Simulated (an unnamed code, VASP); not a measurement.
# CdS, level by level in two programs

```xyz
4
Lattice="4.2314 0.0000 0.0000 -2.1157 3.6645 0.0000 0.0000 0.0000 6.8691" Properties=species:S:1:pos:R:3 pbc="T T T"
Cd    2.1157    1.2215    3.4346
Cd    0.0000    2.4430    0.0000
S     2.1157    1.2215    6.0105
S     0.0000    2.4430    2.5759
```

Single points on this cell with VASP 6.6.1 and the unnamed code. Each row is one pair of runs. Alike in all rows: k mesh: 7 × 7 × 4; smearing: fermi-dirac, width 0.05 eV.

| level | spin | VASP's potentials, cutoff | unnamed code's potentials, cutoff | pressure (GPa), VASP | pressure (GPa), the unnamed code | rms of the force components (eV/Å), VASP | rms of the force components (eV/Å), the unnamed code |
| --- | --- | --- | --- | --- | --- | --- | --- |
| RPBE+D3(BJ) | off | VASP PAW PBE potentials, release 64 (Cd, S), 520 eV | unnamed-code PAW, 420 eV | ? | -6.9 | ? | 0.043 |
| RPBE+D4 | off | VASP PAW PBE potentials, release 64 (Cd_sv_GW, S), 630 eV | unnamed-code PAW, 420 eV | -3.1 | -2.9 | 0.038 | 0.037 |
| r2SCAN | non-collinear, zero start, SOC | VASP PAW PBE potentials, release 64 (Cd, S), 550 eV | unnamed-code PAW, 500 eV | -2.4 | -2.6 | 0.035 | 0.035 |

Fill in what VASP gave in row 1.

pressure (GPa): -6.6; rms of the force components (eV/Å): 0.044.

VASP's potentials hold 36 valence electrons a cell and the unnamed code's 52 in some rows, so a difference there can come from the potentials and not from the codes.

Noted on the unnamed code's runs: odd divisions of the mesh miss points on the zone boundary, where band edges often lie, so the gap on the mesh can be too wide.

Wall times: RPBE+D4 single point in the unnamed code, 2.7 s on 2 threads. Between them, the runs used 1 to 2 threads of various AMD EPYC, Arm Neoverse and Intel Xeon processors. Each time covers all that its run computed. The hosts were shared with other jobs. The unnamed code was a development build.
